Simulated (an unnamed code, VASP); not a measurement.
**Two plane-wave programs on CuP**

```xyz
2
Lattice="0.0000 2.6189 2.6189 2.6189 0.0000 2.6189 2.6189 2.6189 0.0000" Properties=species:S:1:pos:R:3 pbc="T T T"
Cu    0.0000    0.0000    0.0000
P     1.3094    1.3094    1.3094
```

Alike in both runs: task single point; functional r2SCAN; k mesh 8 × 8 × 8; occupations fermi-dirac, width 0.0157 eV; collinear spin.

|  | VASP | unnamed code |
| --- | --- | --- |
| version | VASP 6.6.1 | unnamed code |
| potentials or method | VASP PAW PBE potentials, release 64 (Cu, P) | PAW plane waves |
| plane-wave cutoff (eV) | 660 | 500 |
| valence electrons in the cell | 16 | 24 |

|  | VASP | unnamed code | unnamed code less VASP |
| --- | --- | --- | --- |
| pressure (GPa) | -4.2 | -4.2 | -0.01 |
| net moment per atom (μB) | 0.00 | 0.00 | 0.000 |

VASP's potentials were made for PBE, not for r2SCAN. VASP's potentials hold 16 valence electrons a cell and the unnamed code's 24, so a difference there can come from the potentials and not from the codes. The unnamed code's warnings: seeded moment not kept, stability check not made.
